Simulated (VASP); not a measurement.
# MgF2 (Pnnm) in VASP: notebook

MgF2 is run at these levels: PBE; tasks: single point, relaxation of cell and atoms.

Program: VASP 6.6.1. These are calculated values, not measurements. Logs are shortened: lines on timing, memory, paths and dates and some standing lists are left out, and cuts for length are marked.

### 1 The cell of the first run

The typed cell holds 6 atoms: a = 4.696 Å, b = 4.700 Å, c = 3.093 Å, α = 90.00°, β = 90.00°, γ = 90.00°.

### 2 Single point, PBE

The input, INCAR:

```
PREC = Accurate ; ENCUT = 520
EDIFF = 1E-6 ; ISMEAR = 0
SIGMA = 0.02 ; LREAL = False
LASPH = True ; NELM = 100
ALGO = Normal ; ISIF = 2
LWAVE = False ; LCHARG = False
GGA = PE ; NBANDS = 25
```

The input, KPOINTS:

```
regular mesh
0
Gamma
  6 6 8
```

The input, POSCAR:

```
MgF2
1.0
    4.6959336961      0.0000000000      0.0000000000
    0.0000000000      4.7004636549      0.0000000000
    0.0000000000      0.0000000000      3.0929022681
Mg F
2 4
Direct
    0.5000000000      0.5000000000      0.5000000000
    0.0000000000      0.0000000000      0.0000000000
    0.8034413906      0.1962855596      0.5000000000
    0.1965586094      0.8037144404      0.5000000000
    0.3034413906      0.3037144404      0.0000000000
    0.6965586094      0.6962855596      0.0000000000
```

Potentials or basis: VASP PAW PBE potentials, release 64 (Mg, F).

Run with:

```bash
cat potpaw_PBE.64/Mg/POTCAR potpaw_PBE.64/F/POTCAR > POTCAR
mpirun -np 1 vasp_std > vasp.out
```

OUTCAR:

```text
PREC = Accurate
   ENCUT = 520
   EDIFF = 1E-6
   ISMEAR = 0
   LREAL = False
   LASPH = True
   NELM = 100
   ISIF = 2
   GGA = PE

 ion  position               nearest neighbor table
   1  0.500  0.500  0.500-   3 2.02   4 2.02   5 2.02   6 2.02   5 2.02   6 2.02
   2  0.000  0.000  0.000-   5 2.02   6 2.02   3 2.02   4 2.02   3 2.02   4 2.02
   3  0.803  0.196  0.500-   1 2.02   2 2.02   2 2.02
   4  0.197  0.804  0.500-   1 2.02   2 2.02   2 2.02
   5  0.303  0.304  0.000-   2 2.02   1 2.02   1 2.02
   6  0.697  0.696  0.000-   2 2.02   1 2.02   1 2.02

  LATTYP: Found a simple orthorhombic cell.
 ALAT       =     3.0929022681
 B/A-ratio  =     1.5182935926
 C/A-ratio  =     1.5197582230

  Lattice vectors:

 A1 = (   0.0000000000,   0.0000000000,   3.0929022681)
 A2 = (   4.6959336961,   0.0000000000,   0.0000000000)
 A3 = (   0.0000000000,   4.7004636549,   0.0000000000)

Analysis of symmetry for initial positions (statically):
=====================================================================
 Subroutine PRICEL returns:
 Original cell was already a primitive cell.

 Routine SETGRP: Setting up the symmetry group for a
 simple orthorhombic supercell.

 Subroutine GETGRP returns: Found  8 space group operations
 (whereof  4 operations were pure point group operations)
 out of a pool of  8 trial point group operations.

The static configuration has the point symmetry C_2h.
 The point group associated with its full space group is D_2h.

Analysis of symmetry for dynamics (positions and initial velocities):
=====================================================================
 Subroutine PRICEL returns:
 Original cell was already a primitive cell.

 Routine SETGRP: Setting up the symmetry group for a
 simple orthorhombic supercell.

 Subroutine GETGRP returns: Found  8 space group operations
 (whereof  4 operations were pure point group operations)
 out of a pool of  8 trial point group operations.

The dynamic configuration has the point symmetry C_2h.
 The point group associated with its full space group is D_2h.

 Subroutine INISYM returns: Found  8 space group operations
 (whereof  4 operations are pure point group operations),
 and found     1 'primitive' translations

----------------------------------------------------------------------------------------

                                     Primitive cell

  volume of cell :      68.2698

  direct lattice vectors                    reciprocal lattice vectors
     4.695933696  0.000000000  0.000000000     0.212950196  0.000000000  0.000000000
     0.000000000  4.700463655  0.000000000     0.000000000  0.212744970  0.000000000
     0.000000000  0.000000000  3.092902268     0.000000000  0.000000000  0.323320918

  length of vectors
     4.695933696  4.700463655  3.092902268     0.212950196  0.212744970  0.323320918

  position of ions in fractional coordinates (direct lattice)
     0.500000000  0.500000000  0.500000000
     0.000000000  0.000000000  0.000000000
     0.803441391  0.196285560  0.500000000
     0.196558609  0.803714440  0.500000000
     0.303441391  0.303714440  0.000000000
     0.696558609  0.696285560  0.000000000

  ion indices of the primitive-cell ions
   primitive index   ion index
                 1           1
                 2           2
                 3           3
                 4           4
                 5           5
                 6           6

----------------------------------------------------------------------------------------

 KPOINTS: regular mesh

Automatic generation of k-mesh.
 Grid dimensions read from file:
 generate k-points for:    6    6    8

 Generating k-lattice:

  Cartesian coordinates                     Fractional coordinates (reciprocal lattice)
     0.035491699  0.000000000  0.000000000     0.166666667  0.000000000  0.000000000
     0.000000000  0.035457495  0.000000000     0.000000000  0.166666667  0.000000000
     0.000000000  0.000000000  0.040415115     0.000000000  0.000000000  0.125000000

  Length of vectors
     0.035491699  0.035457495  0.040415115

  Shift w.r.t. Gamma in fractional coordinates (k-lattice)
     0.000000000  0.000000000  0.000000000

 Subroutine IBZKPT returns following result:
 ===========================================

 Found     80 irreducible k-points:

 Following reciprocal coordinates:
            Coordinates               Weight
  0.000000  0.000000  0.000000      1.000000
  0.166667  0.000000  0.000000      2.000000
  0.333333  0.000000  0.000000      2.000000
  0.500000  0.000000  0.000000      1.000000
  0.000000  0.166667  0.000000      2.000000
  0.166667  0.166667  0.000000      4.000000
[... 16 lines left out ...]
  0.333333  0.166667  0.125000      8.000000
  0.500000  0.166667  0.125000      4.000000
 [... further k-points ...]
   k-points           NKPTS =     80   k-points in BZ     NKDIM =     80   number of bands    NBANDS=     25
   number of dos      NEDOS =    301   number of ions     NIONS =      6
   total plane-waves  NPLWV =  31104
   dimension x,y,z NGX =    36 NGY =   36 NGZ =   24
   dimension x,y,z NGXF=    72 NGYF=   72 NGZF=   48
   ions per type =               2   4
   NGX,Y,Z   is equivalent  to a cutoff of  12.74, 12.73, 12.90 a.u.
   NGXF,Y,Z  is equivalent  to a cutoff of  25.49, 25.46, 25.80 a.u.
 SYSTEM =  unknown system
   PREC   = accura    normal or accurate (medium, high low for compatibility)
   ISTART =      0    job   : 0-new  1-cont  2-samecut
   ICHARG =      2    charge: 1-file 2-atom 10-const
   ISPIN  =      1    spin polarized calculation?
   LNONCOLLINEAR =      F non collinear calculations
   LSORBIT =      F    spin-orbit coupling
   LASPH  =      T    aspherical Exc in radial PAW
   ENCUT  =  520.0 eV  38.22 Ry    6.18 a.u.   8.73  8.74  5.75*2*pi/ulx,y,z
   NELM   =    100;   NELMIN=  2; NELMDL= -5     # of ELM steps
   EDIFF  = 0.1E-05   stopping-criterion for ELM
   LREAL  =      F    real-space projection
   EDIFFG = 0.1E-04   stopping-criterion for IOM
   NSW    =      0    number of steps for IOM
   IBRION =     -1    ionic relax: 0-MD 1-quasi-New 2-CG
   NFREE  =      0    steps in history (QN), initial steepest desc. (CG)
   ISIF   =      2    stress and relaxation
   ISYM   =      2    0-nonsym 1-usesym 2-fastsym
   POTIM  = 0.5000    time-step for ionic-motion
[... 13 lines left out ...]
  Fermi-wavevector in a.u.,A,eV,Ry     =   1.271692  2.403149 22.003342  1.617200
  Thomas-Fermi vector in A             =   2.404611
   LORBIT       =      0    0 simple, 1 ext, 2 COOP (PROOUT), +10 PAW based schemes
   GGA     = PE    functional components
   LHFCALC =     F    Hartree Fock is set to
   AEXX    =    0.0000 exact exchange contribution
   IVDW    =     0    specifies the selected vdW correction
   LEPSILON=     F    determine dielectric tensor
   LRPA    =     F    only Hartree local field effects (RPA)
 non-spin polarized calculation
 Gauss-broadening in eV      SIGMA  =   0.02
  energy-cutoff  :      520.00
  volume of cell :       68.27
 maximum number of plane-waves:      1875
 NGX is ok and might be reduce to    36
   NGX = 17   NGY = 17   NGZ = 11

 number of electron      32.0000007 magnetization

 Free energy of the ion-electron system (eV)
  ---------------------------------------------------
  ext. energy  EPLUGINS =         0.00000000
  ---------------------------------------------------
  free energy    TOTEN  =       -31.54294898 eV

  energy without entropy =      -31.54294898  energy(sigma->0) =      -31.54294898

 E-fermi :  -1.3951     XC(G=0):  -9.5156

 val. band max:       -1.4771120868   @ k =   0.0000   0.0000   0.0000
 cond. band min:       5.3160211887   @ k =   0.0000   0.0000   0.0000
 fundamental gap:      6.7931332755
 Fermi energy:        -1.3950646617

 k-point     1 :       0.0000    0.0000    0.0000
  band No.  band energies     occupation
      1     -22.0641      2.00000
      2     -21.3416      2.00000
      3     -21.3399      2.00000
      4     -21.2619      2.00000
      5      -5.3862      2.00000
      6      -3.7959      2.00000
[... 17 lines left out ...]
     24      16.4439      0.00000
     25      16.4494      0.00000

 k-point     2 :       0.1667    0.0000    0.0000
  band No.  band energies     occupation
      1     -22.0236      2.00000
      2     -21.4199      2.00000
      3     -21.3302      2.00000
      4     -21.2385      2.00000
      5      -5.2883      2.00000
      6      -3.8112      2.00000
[... 17 lines left out ...]
     24      16.2072      0.00000
     25      16.6009      0.00000

 k-point     3 :       0.3333    0.0000    0.0000
  band No.  band energies     occupation
      1     -21.9108      2.00000
      2     -21.5730      2.00000
      3     -21.3003      2.00000
      4     -21.2374      2.00000
      5      -5.0266      2.00000
      6      -4.2491      2.00000
[... 17 lines left out ...]
     24      15.9603      0.00000
     25      16.4675      0.00000

 k-point     4 :       0.5000    0.0000    0.0000
  band No.  band energies     occupation
      1     -21.7494      2.00000
      2     -21.7494      2.00000
      3     -21.2641      2.00000
      4     -21.2641      2.00000
      5      -4.6653      2.00000
      6      -4.6653      2.00000
[... 17 lines left out ...]
     24      15.6653      0.00000
     25      16.6053      0.00000

 k-point     5 :       0.0000    0.1667    0.0000
  band No.  band energies     occupation
      1     -22.0236      2.00000
      2     -21.4209      2.00000
      3     -21.3287      2.00000
      4     -21.2385      2.00000
      5      -5.2882      2.00000
      6      -3.8099      2.00000
[... 17 lines left out ...]
     24      16.2033      0.00000
     25      16.6022      0.00000

 k-point     6 :       0.1667    0.1667    0.0000
  band No.  band energies     occupation
      1     -21.9855      2.00000
      2     -21.4457      2.00000
      3     -21.3524      2.00000
      4     -21.2332      2.00000
      5      -5.1969      2.00000
      6      -3.9304      2.00000
[... 17 lines left out ...]
     24      16.3857      0.00000
     25      16.4828      0.00000
[... 393 lines left out ...]
 k-point    21 :       0.0000    0.1667    0.1250
  band No.  band energies     occupation
      1     -21.9767      2.00000
      2     -21.4086      2.00000
      3     -21.3197      2.00000
      4     -21.2450      2.00000
      5      -5.1999      2.00000
      6      -3.7848      2.00000
[... 17 lines left out ...]
     24      16.1022      0.00000
     25      16.4412      0.00000

 k-point    22 :       0.1667    0.1667    0.1250
  band No.  band energies     occupation
      1     -21.9404      2.00000
      2     -21.4332      2.00000
      3     -21.3414      2.00000
      4     -21.2386      2.00000
      5      -5.1165      2.00000
      6      -3.9620      2.00000
[... 17 lines left out ...]
     24      16.2841      0.00000
     25      16.3546      0.00000

 k-point    23 :       0.3333    0.1667    0.1250
  band No.  band energies     occupation
      1     -21.8395      2.00000
      2     -21.5453      2.00000
      3     -21.3251      2.00000
      4     -21.2514      2.00000
      5      -4.8928      2.00000
      6      -4.2612      2.00000
[... 17 lines left out ...]
     24      15.9996      0.00000
     25      16.0626      0.00000

 k-point    24 :       0.5000    0.1667    0.1250
  band No.  band energies     occupation
      1     -21.6965      2.00000
      2     -21.6965      2.00000
      3     -21.2861      2.00000
      4     -21.2861      2.00000
      5      -4.5892      2.00000
      6      -4.5892      2.00000
[... 17 lines left out ...]
     24      15.4601      0.00000
     25      16.3835      0.00000

 [... further k-points ...]

------------------------ aborting loop because EDIFF is reached ----------------------------------------

  FORCE on cell =-STRESS in cart. coord.  units (eV):
  Direction    XX          YY          ZZ          XY          YZ          ZX
  --------------------------------------------------------------------------------------
  -------------------------------------------------------------------------------------
  Total       -0.3277920     -0.3469098     -0.3737715     -0.0000000      0.0000000      0.0000000
  in kB       -7.6927226     -8.1413858     -8.7717840     -0.0000000      0.0000000      0.0000000
  external PRESSURE =      -8.2019641 kB  Pullay stress =       0.0000000 kB

 VOLUME and BASIS-vectors are now :
 -----------------------------------------------------------------------------
  energy-cutoff  :      520.00
  volume of cell :       68.27
      direct lattice vectors                 reciprocal lattice vectors
     4.695933696  0.000000000  0.000000000     0.212950196  0.000000000  0.000000000
     0.000000000  4.700463655  0.000000000     0.000000000  0.212744970  0.000000000
     0.000000000  0.000000000  3.092902268     0.000000000  0.000000000  0.323320918

 POSITION                                       TOTAL-FORCE (eV/Angst)
 -----------------------------------------------------------------------------------
      2.34797      2.35023      1.54645        -0.000000     -0.000000      0.000000
      0.00000      0.00000      0.00000        -0.000000     -0.000000      0.000000
      3.77291      0.92263      1.54645         0.000696     -0.000460      0.000000
      0.92303      3.77783      1.54645        -0.000696      0.000460      0.000000
      1.42494      1.42760      0.00000         0.000696      0.000460      0.000000
      3.27099      3.27286      0.00000        -0.000696     -0.000460      0.000000
 -----------------------------------------------------------------------------------
    total drift:                                0.000000     -0.000000      0.000000

  FREE ENERGIE OF THE ION-ELECTRON SYSTEM (eV)
  ---------------------------------------------------
  free  energy   TOTEN  =       -31.5429489838 eV

  energy  without entropy=      -31.5429489838  energy(sigma->0) =      -31.54294898
```

It took 44 s on 1 thread of Intel Xeon Platinum 8488C (Sapphire Rapids), shared host; peak memory 0.25 GiB.

Results:

* Free energy: -31.5429 eV
* Pressure: -0.8 GPa
* Band gap on the k mesh: 6.79 eV, direct

### 3 Single point, PBE

The input, INCAR:

```
ALGO = Normal ; EDIFF = 1E-7
ENCUT = 520 ; GGA = PE
ISIF = 2 ; ISMEAR = 0
LASPH = T ; LCHARG = F
LREAL = F ; LWAVE = F
NBANDS = 25 ; NELM = 100
PREC = Accurate ; SIGMA = 0.02
```

The input, KPOINTS:

```
k-points
0
Gamma
  6 6 8
```

POSCAR is that of step 2.

Potentials or basis: VASP PAW PBE potentials, release 64 (Mg, F).

Run with:

```bash
cat potpaw_PBE.64/Mg/POTCAR potpaw_PBE.64/F/POTCAR > POTCAR
mpirun -np 1 vasp_std > vasp.out
```

Wall time 60 s (1 thread of Intel Xeon Platinum 8488C (Sapphire Rapids), shared host); peak memory 0.24 GiB.

The run converged. Its results:

```yaml
Free_energy: -31.5429 eV
Pressure: -0.8 GPa
Band_gap_on_the_k_mesh: 6.79 eV, direct
```

Stress tensor (GPa, compression positive):
```
-0.77  0.00  0.00
 0.00 -0.81  0.00
 0.00  0.00 -0.87
```

Levels at points of the mesh, in eV from the valence-band top:
| k point | band 13 | band 14 | band 15 | band 16 | band 17 | band 18 | band 19 | band 20 |
| --- | --- | --- | --- | --- | --- | --- | --- | --- |
| (0.00, 0.00, 0.00) | -0.72 | -0.31 | -0.31 | 0.00 | 6.79 | 11.95 | 11.96 | 13.42 |
| (0.50, 0.00, 0.00) | -0.95 | -0.95 | -0.36 | -0.36 | 9.15 | 9.15 | 13.18 | 13.18 |
| (0.00, 0.50, 0.00) | -0.95 | -0.95 | -0.36 | -0.36 | 9.15 | 9.15 | 13.18 | 13.18 |
| (0.50, 0.50, 0.00) | -0.91 | -0.91 | -0.72 | -0.72 | 10.74 | 10.74 | 10.99 | 10.99 |
| (0.00, 0.00, 0.50) | -1.06 | -1.06 | -0.80 | -0.80 | 11.47 | 11.47 | 14.66 | 14.66 |
| (0.50, 0.00, 0.50) | -0.70 | -0.70 | -0.62 | -0.62 | 12.41 | 12.41 | 13.01 | 13.01 |
| (0.00, 0.50, 0.50) | -0.70 | -0.70 | -0.62 | -0.62 | 12.41 | 12.41 | 13.00 | 13.00 |
| (0.50, 0.50, 0.50) | -0.57 | -0.57 | -0.47 | -0.47 | 12.81 | 12.81 | 13.07 | 13.07 |

A k mesh can miss the band edges.

### 4 Relaxation of cell and atoms, PBE

This run uses another cell than the first one, of 11.33 Å³/atom, 0.996 times its volume.

The input, INCAR:

```
PREC     = Accurate       # precision mode
ENCUT    = 600            # plane-wave cutoff, eV
EDIFF    = 1E-7           # SCF threshold, eV
ISMEAR   = 0              # smearing method
SIGMA    = 0.02           # smearing width, eV
LREAL    = F              # projectors in reciprocal space
LASPH    = T              # aspherical terms in the spheres
NELM     = 120            # most SCF steps
ALGO     = Normal         # electronic algorithm
ISIF     = 3              # what is computed and relaxed
LWAVE    = F              # write WAVECAR
LCHARG   = F              # write CHGCAR
GGA      = PE             # functional
IBRION   = 2              # ionic algorithm
NSW      = 100            # ionic steps
EDIFFG   = -0.005         # ionic threshold
GGA_COMPAT= F            
NELMIN   = 4
```

The input, KPOINTS:

```
Automatic mesh
0
Gamma
  6 6 8
```

The input, POSCAR:

```
MgF2
1.0
    4.6439750000      0.0000000000      0.0000000000
    0.0000000000      4.7349530000      0.0000000000
    0.0000000000      0.0000000000      3.0923300000
Mg F
2 4
Direct
    0.5000000000      0.5000000000      0.5000000000
    0.0000000000      0.0000000000      0.0000000000
    0.7858320000      0.1798160000      0.5000000000
    0.2141680000      0.8201840000      0.5000000000
    0.2858320000      0.3201840000      0.0000000000
    0.7141680000      0.6798160000      0.0000000000
```

Run with:

```bash
cat potpaw_PBE.64/Mg/POTCAR potpaw_PBE.64/F/POTCAR > POTCAR
mpirun -np 1 vasp_std > vasp.out
```

Wall time 7.4 min (1 thread of AMD EPYC 9R45 (Zen 5), shared host); peak memory 0.26 GiB.

It converged, with:

| Item | Value |
| --- | --- |
| Free energy | -31.5544 eV |
| Relaxed volume | 11.25 Å³/atom |
| Relaxed cell | a = 4.679 Å, b = 4.683 Å, c = 3.082 Å, α = 90.00°, β = 90.00°, γ = 90.00° |
| Space group after relaxing (to 0.05 Å) | P4_2/mnm (No. 136) |
| Energy gained by relaxing | 2.8 meV/atom |
| Ionic steps | 12 |
| Pressure after relaxing | 0.0 GPa |
| Band gap on the k mesh | 6.87 eV, direct |

Step by step:
| step | energy change (eV) | largest force (eV/Å) | pressure (GPa) | volume (Å³) |
| --- | --- | --- | --- | --- |
| 1 | 0.0000 | 0.0812 | -1.03 | 68.00 |
| 2 | -0.0034 | 0.0625 | 0.02 | 67.28 |
| 3 | -0.0035 | 0.0610 | 0.17 | 67.17 |
| 4 | -0.0044 | 0.0587 | 0.15 | 67.19 |
| 5 | -0.0068 | 0.0520 | 0.13 | 67.26 |
| 6 | -0.0107 | 0.0398 | 0.05 | 67.38 |
| 7 | -0.0151 | 0.0200 | -0.18 | 67.62 |
| 8 | -0.0156 | 0.0149 | -0.31 | 67.74 |
| 9 | -0.0164 | 0.0161 | 0.33 | 67.30 |
| 10 | -0.0165 | 0.0155 | 0.18 | 67.41 |
| 11 | -0.0167 | 0.0053 | -0.03 | 67.56 |
| 12 | -0.0167 | 0.0014 | 0.01 | 67.53 |

Final structure:
```
Mg F
1.0
     4.67862    0.00000    0.00000
     0.00000    4.68330    0.00000
     0.00000    0.00000    3.08194
Mg F
2 4
Cartesian
  2.3393 2.3416 1.5410
  0.0000 0.0000 0.0000
  3.7579 0.9204 1.5410
  0.9207 3.7629 1.5410
  1.4186 1.4212 0.0000
  3.2600 3.2621 0.0000
```

Levels at points of the mesh, in eV from the valence-band top:
```csv
k point,band 12,band 13,band 14,band 15,band 16,band 17,band 18,band 19,band 20
"(0.00, 0.00, 0.00)",-1.18,-0.72,-0.32,-0.31,0.00,6.87,12.03,12.03,13.51
"(0.50, 0.00, 0.00)",-1.33,-0.95,-0.95,-0.36,-0.36,9.24,9.24,13.26,13.26
"(0.00, 0.50, 0.00)",-1.33,-0.95,-0.95,-0.36,-0.36,9.24,9.24,13.26,13.26
"(0.50, 0.50, 0.00)",-1.23,-0.92,-0.92,-0.73,-0.73,10.85,10.85,11.07,11.07
"(0.00, 0.00, 0.50)",-1.40,-1.08,-1.08,-0.81,-0.81,11.56,11.56,14.74,14.74
"(0.50, 0.00, 0.50)",-1.31,-0.71,-0.71,-0.63,-0.63,12.49,12.49,13.12,13.12
"(0.00, 0.50, 0.50)",-1.31,-0.71,-0.71,-0.63,-0.63,12.49,12.49,13.12,13.12
"(0.50, 0.50, 0.50)",-1.37,-0.58,-0.58,-0.47,-0.47,12.92,12.92,13.14,13.14
```

A k mesh can miss the band edges. A hybrid or GW would open this gap; PBE tends to underestimate it.
